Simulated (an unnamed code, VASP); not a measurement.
**One calculation of Y2Si2F, two programs**

```
Y Si F
1.0
     4.16562    0.00000    0.00000
     0.00000    4.16562    0.00000
     0.00000    0.00000    5.65054
Y Si F
2 2 1
Direct
  0.50000 0.50000 0.24000
  0.50000 0.50000 0.76000
  0.00000 0.50000 0.50000
  0.50000 0.00000 0.50000
  0.00000 0.00000 0.00000
```

Change from the starting cell: species swapped into the CeMg2Si2 type (P4/mmm, No. 123).

Alike in both runs: task single point; functional PBE; k mesh 4 × 4 × 4; occupations gaussian, width 0.1 eV; no spin polarisation.

|  | VASP | unnamed code |
| --- | --- | --- |
| version | VASP 6.6.1 | unnamed code |
| potentials or method | VASP PAW PBE potentials, release 64 (Y_sv, Si, F) | scalar-relativistic, plane waves, PAW |
| plane-wave cutoff (eV) | 520 | 420 |
| valence electrons in the cell | 37 | 37 |

VASP gave:

| Quantity | Value |
| --- | --- |
| gap on the k mesh at the Fermi level (eV) | none |
| pressure (GPa) | 19.2 |
| traceless stress, the component that is largest in VASP (GPa) | 20.58 |
| rms of the force components (eV/Å) | 1.129 |

Problem. Estimate the unnamed code's values.

Solution. gap on the k mesh at the Fermi level (eV): none; pressure (GPa): 19.4; traceless stress, the component that is largest in VASP (GPa): 20.67; rms of the force components (eV/Å): 1.147.

Atom by atom the forces differ by 0.019 eV/Å (rms over components). A gap of «none» marks a metal or a gap that the smearing closes. With one functional, cell and mesh, what is left measures potentials, basis and numerics.

The k mesh is coarse, so the values compare programs but aren't converged.

Cost of the runs:

|  | VASP | unnamed code |
| --- | --- | --- |
| wall time | not given | 1.4 s |
| run on | 1 core | 1 thread |
| processor | AMD EPYC 7R13 (Zen 3) | AMD EPYC 9R45 (Zen 5) |
| launch command | `mpirun -np 1 vasp_std > vasp.out` | `dft run input.yaml --threads 1 --pin off --max-ram 2560MiB --backend cpu --events-out ev --progress --plain --runs-dir out` |

Each time is that of a single run on a host shared with other jobs, which can slow it. A time includes anything else that the run computed. The unnamed code was a development build. These times show the scale of the cost.
